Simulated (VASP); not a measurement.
# Ni (P6/mmm) in VASP: further runs, part 2 of 2

VASP 6.6.1. The steps go on from the part before.

**3. Single point, PBE (10.62 Å³/atom)**

This run uses another cell than the first one, of 10.62 Å³/atom.

Input file INCAR:

```
SYSTEM = Ni
  ALGO = Normal
  EDIFF = 1E-7
  ENCUT = 520
  GGA = PE
  ISIF = 2
  ISMEAR = -1
  LASPH = .True.
  LCHARG = .False.
  LREAL = .False.
  LWAVE = .False.
  NBANDS = 22
  NELM = 100
  PREC = Accurate
  SIGMA = 0.1
```

Input file KPOINTS:

```
k-points
0
Gamma
  12 12 17
  0 0 0
```

Input file POSCAR:

```
Ni
1.0
    3.9398876564      0.0000000000      0.0000000000
   -1.9699438282      3.4120427985      0.0000000000
    0.0000000000      0.0000000000      2.3702768120
Ni
3
Direct
    0.0000000000      1.0000000000      1.0000000000
    0.3333333333      0.6666666667      0.5000000000
    0.6666666667      0.3333333333      0.5000000000
```

Potentials or basis: VASP PAW PBE potentials, release 64 (Ni).

Started as:

```console
> cat potpaw_PBE.64/Ni/POTCAR > POTCAR
> mpirun -np 1 vasp_std > vasp.out
```

OUTCAR:

```text
SYSTEM = Ni
   EDIFF = 1E-7
   ENCUT = 520
   GGA = PE
   ISIF = 2
   ISMEAR = -1
   LASPH = .True.
   LREAL = .False.
   NELM = 100
   PREC = Accurate

 ion  position               nearest neighbor table
   1  0.000  0.000  0.000-   2 2.56   3 2.56   2 2.56   3 2.56   3 2.56   3 2.56   2 2.56   2 2.56
                             3 2.56   3 2.56   2 2.56   2 2.56
   2  0.333  0.667  0.500-   3 2.27   3 2.27   3 2.27   1 2.56   1 2.56   1 2.56   1 2.56   1 2.56
                             1 2.56
   3  0.667  0.333  0.500-   2 2.27   2 2.27   2 2.27   1 2.56   1 2.56   1 2.56   1 2.56   1 2.56
                             1 2.56

  LATTYP: Found a hexagonal cell.
 ALAT       =     3.9398876564
 C/A-ratio  =     0.6016102536

  Lattice vectors:

 A1 = (   3.9398876564,   0.0000000000,   0.0000000000)
 A2 = (  -1.9699438282,   3.4120427985,   0.0000000000)
 A3 = (   0.0000000000,   0.0000000000,   2.3702768120)

Analysis of symmetry for initial positions (statically):
=====================================================================
 Subroutine PRICEL returns:
 Original cell was already a primitive cell.

 Routine SETGRP: Setting up the symmetry group for a
 hexagonal supercell.

 Subroutine GETGRP returns: Found 24 space group operations
 (whereof 24 operations were pure point group operations)
 out of a pool of 24 trial point group operations.

The static configuration has the point symmetry D_6h.

Analysis of symmetry for dynamics (positions and initial velocities):
=====================================================================
 Subroutine PRICEL returns:
 Original cell was already a primitive cell.

 Routine SETGRP: Setting up the symmetry group for a
 hexagonal supercell.

 Subroutine GETGRP returns: Found 24 space group operations
 (whereof 24 operations were pure point group operations)
 out of a pool of 24 trial point group operations.

The dynamic configuration has the point symmetry D_6h.

 Subroutine INISYM returns: Found 24 space group operations
 (whereof 24 operations are pure point group operations),
 and found     1 'primitive' translations

----------------------------------------------------------------------------------------

                                     Primitive cell

  volume of cell :      31.8638

  direct lattice vectors                    reciprocal lattice vectors
     3.939887656  0.000000000  0.000000000     0.253814344  0.146539780  0.000000000
    -1.969943828  3.412042798  0.000000000     0.000000000  0.293079559  0.000000000
     0.000000000  0.000000000  2.370276812     0.000000000  0.000000000  0.421891652

  length of vectors
     3.939887656  3.939887656  2.370276812     0.293079559  0.293079559  0.421891652

  position of ions in fractional coordinates (direct lattice)
     0.000000000  0.000000000  0.000000000
     0.333333333  0.666666667  0.500000000
     0.666666667  0.333333333  0.500000000

  ion indices of the primitive-cell ions
   primitive index   ion index
                 1           1
                 2           2
                 3           3

----------------------------------------------------------------------------------------

 KPOINTS: k-points

Automatic generation of k-mesh.
 Grid dimensions read from file:
 generate k-points for:   12   12   17

 Generating k-lattice:

  Cartesian coordinates                     Fractional coordinates (reciprocal lattice)
     0.021151195  0.012211648  0.000000000     0.083333333 -0.000000000  0.000000000
     0.000000000  0.024423297  0.000000000     0.000000000  0.083333333  0.000000000
     0.000000000  0.000000000  0.024817156     0.000000000  0.000000000  0.058823529

  Length of vectors
     0.024423297  0.024423297  0.024817156

  Shift w.r.t. Gamma in fractional coordinates (k-lattice)
     0.000000000  0.000000000  0.000000000

 Subroutine IBZKPT returns following result:
 ===========================================

 Found    171 irreducible k-points:

 Following reciprocal coordinates:
            Coordinates               Weight
  0.000000  0.000000  0.000000      1.000000
  0.083333  0.000000  0.000000      6.000000
  0.166667  0.000000  0.000000      6.000000
  0.250000  0.000000  0.000000      6.000000
  0.333333  0.000000  0.000000      6.000000
  0.416667  0.000000  0.000000      6.000000
[... 16 lines left out ...]
  0.250000  0.000000  0.058824     12.000000
  0.333333  0.000000  0.058824     12.000000
 [... further k-points ...]
   k-points           NKPTS =    171   k-points in BZ     NKDIM =    171   number of bands    NBANDS=     22
   number of dos      NEDOS =    301   number of ions     NIONS =      3
   total plane-waves  NPLWV =  16200
   dimension x,y,z NGX =    30 NGY =   30 NGZ =   18
   dimension x,y,z NGXF=    60 NGYF=   60 NGZF=   36
   ions per type =               3
   NGX,Y,Z   is equivalent  to a cutoff of  12.66, 12.66, 12.62 a.u.
   NGXF,Y,Z  is equivalent  to a cutoff of  25.32, 25.32, 25.25 a.u.
 SYSTEM =  Ni
   PREC   = accura    normal or accurate (medium, high low for compatibility)
   ISTART =      0    job   : 0-new  1-cont  2-samecut
   ICHARG =      2    charge: 1-file 2-atom 10-const
   ISPIN  =      1    spin polarized calculation?
   LNONCOLLINEAR =      F non collinear calculations
   LSORBIT =      F    spin-orbit coupling
   LASPH  =      T    aspherical Exc in radial PAW
   ENCUT  =  520.0 eV  38.22 Ry    6.18 a.u.   7.33  7.33  4.41*2*pi/ulx,y,z
   NELM   =    100;   NELMIN=  2; NELMDL= -5     # of ELM steps
   EDIFF  = 0.1E-06   stopping-criterion for ELM
   LREAL  =      F    real-space projection
   EDIFFG = 0.1E-05   stopping-criterion for IOM
   NSW    =      0    number of steps for IOM
   IBRION =     -1    ionic relax: 0-MD 1-quasi-New 2-CG
   NFREE  =      0    steps in history (QN), initial steepest desc. (CG)
   ISIF   =      2    stress and relaxation
   ISYM   =      2    0-nonsym 1-usesym 2-fastsym
   POTIM  = 0.5000    time-step for ionic-motion
   TEBEG  =    0.0;   TEEND  =   0.0 temperature during run
   PSTRESS=    0.0 pullay stress
   NELECT =      30.0000    total number of electrons
   NUPDOWN=      -1.0000    fix difference up-down
   EMIN   =  10.00;   EMAX   =-10.00  energy-range for DOS
   EFERMI =   0.00;   METHOD = LEGACY
   ISMEAR =    -1;   SIGMA  =   0.10  broadening in eV -4-tet -1-fermi 0-gaus
   EFERMI_NEDOS =   21; number of points for ismear=-14 and -15
   IALGO  =     38    algorithm
   IMIX   =      4    mixing-type and parameters
     AMIX     =   0.40;   BMIX     =  1.00
     AMIX_MAG =   1.60;   BMIX_MAG =  1.00
  volume/ion in A,a.u.               =      10.62        71.68
  Fermi-wavevector in a.u.,A,eV,Ry     =   1.604536  3.032133 35.028684  2.574536
  Thomas-Fermi vector in A             =   2.701025
   LORBIT       =      0    0 simple, 1 ext, 2 COOP (PROOUT), +10 PAW based schemes
   GGA     = PE    functional components
   LHFCALC =     F    Hartree Fock is set to
   AEXX    =    0.0000 exact exchange contribution
   IVDW    =     0    specifies the selected vdW correction
   LEPSILON=     F    determine dielectric tensor
   LRPA    =     F    only Hartree local field effects (RPA)
 non-spin polarized calculation
  energy-cutoff  :      520.00
  volume of cell :       31.86
 maximum number of plane-waves:       903
 NGX is ok and might be reduce to    30
   NGX = 15   NGY = 15   NGZ =  9

 number of electron      30.0000000 magnetization

 Free energy of the ion-electron system (eV)
  ---------------------------------------------------
  ext. energy  EPLUGINS =         0.00000000
  ---------------------------------------------------
  free energy    TOTEN  =       -16.03600168 eV

  energy without entropy =      -15.78595804  energy(sigma->0) =      -15.91097986

 E-fermi :   9.5772     XC(G=0): -13.3866

 val. band max:        9.5764100040   @ k =   0.1667   0.0833   0.0588
 cond. band min:       9.5787212757   @ k =   0.3333   0.2500   0.2353
 fundamental gap:      0.0023112717
 Fermi energy:         9.5772297406

 k-point     1 :       0.0000    0.0000    0.0000
  band No.  band energies     occupation
      1       0.5398      2.00000
      2       5.5845      2.00000
      3       6.7472      2.00000
      4       6.7472      2.00000
      5       6.7649      2.00000
      6       6.7649      2.00000
[... 574 lines left out ...]
      6       7.0155      2.00000
[... 14 lines left out ...]
     21      22.7605      0.00000
     22      25.8576      0.00000

 [... further k-points ...]

------------------------ aborting loop because EDIFF is reached ----------------------------------------

  FORCE on cell =-STRESS in cart. coord.  units (eV):
  Direction    XX          YY          ZZ          XY          YZ          ZX
  --------------------------------------------------------------------------------------
  -------------------------------------------------------------------------------------
  Total        1.7189692      1.7189692      1.6162198     -0.0000000     -0.0000000     -0.0000000
  in kB       86.4333422     86.4333422     81.2668904     -0.0000000     -0.0000000     -0.0000000
  external PRESSURE =      84.7111916 kB  Pullay stress =       0.0000000 kB

 VOLUME and BASIS-vectors are now :
 -----------------------------------------------------------------------------
  energy-cutoff  :      520.00
  volume of cell :       31.86
      direct lattice vectors                 reciprocal lattice vectors
     3.939887656  0.000000000  0.000000000     0.253814344  0.146539780  0.000000000
    -1.969943828  3.412042798  0.000000000     0.000000000  0.293079559  0.000000000
     0.000000000  0.000000000  2.370276812     0.000000000  0.000000000  0.421891652

 POSITION                                       TOTAL-FORCE (eV/Angst)
 -----------------------------------------------------------------------------------
      0.00000      0.00000      0.00000         0.000000      0.000000      0.000000
     -0.00000      2.27470      1.18514        -0.000000      0.000000     -0.000000
      1.96994      1.13735      1.18514         0.000000      0.000000      0.000000
 -----------------------------------------------------------------------------------
    total drift:                               -0.000000      0.000000      0.000000

  FREE ENERGIE OF THE ION-ELECTRON SYSTEM (eV)
  ---------------------------------------------------
  free  energy   TOTEN  =       -16.0360016817 eV

  energy  without entropy=      -15.7859580382  energy(sigma->0) =      -15.91097986
```

OSZICAR:

```text
N       E                     dE             d eps       ncg     rms          rms(c)
DAV:   1     0.169631505625E+03    0.16963E+03   -0.13859E+04  7828   0.197E+03
DAV:   2    -0.114328427603E+02   -0.18106E+03   -0.17154E+03  7542   0.320E+02
DAV:   3    -0.189291724071E+02   -0.74963E+01   -0.71831E+01  8220   0.909E+01
DAV:   4    -0.190307791990E+02   -0.10161E+00   -0.10155E+00  9558   0.954E+00
DAV:   5    -0.190335137435E+02   -0.27345E-02   -0.27344E-02  8808   0.138E+00    0.171E+01
DAV:   6    -0.170840446759E+02    0.19495E+01   -0.21594E+01  8232   0.808E+01    0.113E+01
DAV:   7    -0.187676939640E+02   -0.16836E+01   -0.19964E+01  8826   0.936E+01    0.218E+01
DAV:   8    -0.160653712412E+02    0.27023E+01   -0.74516E+00  8752   0.514E+01    0.270E+00
DAV:   9    -0.160440458863E+02    0.21325E-01   -0.28798E-01  8124   0.645E+00    0.113E+00
DAV:  10    -0.160360883939E+02    0.79575E-02   -0.16492E-02  9820   0.194E+00    0.216E-01
DAV:  11    -0.160359856825E+02    0.10271E-03   -0.17426E-03  9246   0.723E-01    0.832E-02
DAV:  12    -0.160360026553E+02   -0.16973E-04   -0.21369E-04 10282   0.258E-01    0.344E-02
DAV:  13    -0.160360039366E+02   -0.12813E-05   -0.27761E-05  9554   0.953E-02    0.939E-03
DAV:  14    -0.160360020695E+02    0.18671E-05   -0.24593E-06  8492   0.190E-02    0.258E-03
DAV:  15    -0.160360016692E+02    0.40031E-06   -0.16435E-07  5816   0.465E-03    0.135E-03
DAV:  16    -0.160360016817E+02   -0.12444E-07   -0.31385E-08  4386   0.335E-03
   1 F= -.16036002E+02 E0= -.15910980E+02  d E =-.250044E+00
```

Run time: 48 s. Hardware: 1 thread of AMD EPYC 9R45 (Zen 5), shared host; peak memory 0.18 GiB.

What came out:

```yaml
Free_energy: -16.0360 eV
Pressure: 8.5 GPa
Band_gap_on_the_k_mesh: zero (bands 15 and 16 overlap by 0.61 eV)
```

Stress tensor (GPa, compression positive):
```
8.64 0.00 0.00
0.00 8.64 0.00
0.00 0.00 8.13
```

Levels at points of the mesh, in eV from the Fermi level:
```tsv
k point	band 14	band 15	band 16	band 17	band 18	band 19
(0.00, 0.00, 0.00)	-1.02	0.07	0.07	6.43	6.43	6.45
(0.50, 0.00, 0.00)	-0.23	-0.20	-0.13	0.11	0.15	6.72
```

Caveat: the cell stands under pressure; the run has no spin polarisation. Spin polarisation is off, so any magnetic state and its effect on volume and gap are missing.
